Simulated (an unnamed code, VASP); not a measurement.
**Ca4AlTl in VASP and in the unnamed code**

```
CELL_PARAMETERS angstrom
0.00000 4.73275 4.73275
4.73275 0.00000 4.73275
4.73275 4.73275 0.00000
ATOMIC_POSITIONS crystal
Ca 0.37513 0.87460 0.37513
Ca 0.37513 0.37513 0.87460
Ca 0.37513 0.37513 0.37513
Ca 0.87460 0.37513 0.37513
Al 0.75000 0.75000 0.75000
Tl 0.00000 0.00000 0.00000
```

Alike in both runs: functional PBE; k mesh 4 × 4 × 4; occupations gaussian, width 0.1 eV; no spin polarisation.

The unnamed code relaxed the structure, and its values are those at the end. VASP's run is a single point on that final structure, the one shown.

|  | VASP | unnamed code |
| --- | --- | --- |
| version | VASP 6.6.1 | unnamed code |
| potentials or method | VASP PAW PBE potentials, release 64 (Ca_sv, Al, Tl_d) | scalar-relativistic, plane waves, PAW |
| plane-wave cutoff (eV) | 520 | 420 |
| valence electrons in the cell | 56 | 56 |

```tsv
	VASP	unnamed code	unnamed code less VASP
gap on the k mesh at the Fermi level (eV)	none	none	-
pressure (GPa)	0.2	0.2	0.00
rms of the force components (eV/Å)	0.023	0.022	-0.0002
```

A gap of «none» marks a metal or a gap that the smearing closes.

Spin-orbit coupling is off throughout.

Time and hardware:

- unnamed code: 22 s of wall time on 1 thread of an Intel Xeon Platinum 8259CL (Skylake/Cascade Lake), started by `dft run input.yaml --threads 1 --pin off --max-ram 2560MiB --backend cpu --events-out ev --progress --plain --runs-dir out`.

Each time is that of a single run on a host shared with other jobs, which can slow it. The unnamed code's time covers its whole relaxation, of 6 steps. The unnamed code was a development build. These times show the scale of the cost.
